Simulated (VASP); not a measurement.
Here is a VASP 6.6.1 calculation.

INCAR

```
SYSTEM = Cl
  PREC = Accurate
  ENCUT = 520
  EDIFF = 1E-6
  ISMEAR = 0
  SIGMA = 0.02
  LREAL = .FALSE.
  LASPH = .TRUE.
  NELM = 60
  ALGO = Normal
  ISIF = 2
  LWAVE = .FALSE.
  LCHARG = .FALSE.
  GGA = PE
  NBANDS = 22
```

KPOINTS

```
regular mesh
0
G
  7 7 4
  0 0 0
```

Contents of POSCAR:

```
Cl
1.0
    3.1450000000     -2.2500000000      0.0000000000
    3.1450000000      2.2500000000      0.0000000000
    0.0000000000      0.0000000000      8.2100000000
Cl
4
Direct
    0.3700000000      0.6300000000      0.4000000000
    0.1300000000      0.8700000000      0.9000000000
    0.6300000000      0.3700000000      0.6000000000
    0.8700000000      0.1300000000      0.1000000000
```

Potentials or basis: VASP PAW PBE potentials, release 64 (Cl).

Command:

```console
$ cat potpaw_PBE.64/Cl/POTCAR > POTCAR
$ mpirun -np 1 vasp_std > vasp.out
```

Q: What does it give for the largest force?

A: 0.175 eV/Å.

Q: What does it give for the pressure?

A: 0.3 GPa.

Q: Predict the band gap on the k mesh.

A: 2.54 eV (least direct gap 2.59 eV).

Forces on the atoms (eV/Å):
```
Cl   0.000 -0.160  0.070
Cl   0.000  0.160  0.070
Cl   0.000  0.160 -0.070
Cl   0.000 -0.160 -0.070
```

Caveat: this functional lacks dispersion, which holds the molecules together, so the pressure and a relaxed volume are unreliable. A k mesh can miss the band edges.

Run time: the PBE single point behind this (4 atoms in its input) needed 1.9 min of wall time on one MPI rank of Intel Xeon 8259CL. The host was shared with other jobs, which can slow a run.
